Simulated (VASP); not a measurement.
Set up this calculation in VASP 6.6.1, as the native input.

- Task: single point
- Functional: PBE
- Potentials or basis: VASP PAW PBE potentials, release 64 (Cu, O)
- Cutoff: 520 eV
- k mesh: 9 × 9 × 9
- Occupations: fermi-dirac, width 0.05 eV
- Spin: no spin polarisation
- Hubbard terms: Cu d U = 8.0 eV
- Dipole correction: no
- Further INCAR settings: ALGO = Normal; EDIFF = 1e-07; NBANDS = 30

The structure of Cu3O2 lies in POSCAR:

```
Cu3O2
1.0
   -2.0229820000      2.0229820000      3.6736170000
    2.0229820000     -2.0229820000      3.6736170000
    2.0229820000      2.0229820000     -3.6736170000
Cu O
3 2
Direct
    0.0000000000      0.0000000000      0.0000000000
    0.7500000000      0.2500000000      0.5000000000
    0.2500000000      0.7500000000      0.5000000000
    0.5000000000      0.0000000000      0.5000000000
    0.0000000000      0.5000000000      0.5000000000
```

These files were run (other wordings do the same):

INCAR

```
PREC     = Accurate       # precision mode
ENCUT    = 520            # plane-wave cutoff, eV
EDIFF    = 1E-7           # SCF threshold, eV
ISMEAR   = -1             # smearing method
SIGMA    = 0.05           # smearing width, eV
LREAL    = False          # projectors in reciprocal space
LASPH    = True           # aspherical terms in the spheres
NELM     = 150            # most SCF steps
ALGO     = Normal         # electronic algorithm
ISIF     = 2              # what is computed and relaxed
LWAVE    = False          # write WAVECAR
LCHARG   = True           # write CHGCAR
LMAXMIX  = 4              # l up to which the mixer works
LDAU     = True           # DFT+U
LDAUTYPE = 2            
LDAUL    = 2 -1           # shell
LDAUU    = 8 0            # U, eV
LDAUJ    = 0 0          
LDAUPRINT= 1            
GGA      = PE             # functional
LELF     = True           # ELF
LVHAR    = True         
NBANDS   = 30             # bands
```

KPOINTS

```
Automatic mesh
0
Gamma
  9 9 9
```

Potentials or basis: VASP PAW PBE potentials, release 64 (Cu, O).

The run is started by

```sh
$ cat potpaw_PBE.64/Cu/POTCAR potpaw_PBE.64/O/POTCAR > POTCAR
$ mpirun -np 1 vasp_std > vasp.out
```

Results of the run:

```
Pressure               : -2.1 GPa
Band gap on the k mesh : zero (an odd number of electrons rules out a gap without spin polarisation)
```

Caveat: U without spin polarisation on a metal has little footing.

Run time: 2.6 min on 1 thread of Intel Xeon 8481C (shared host), peak memory 0.27 GiB.
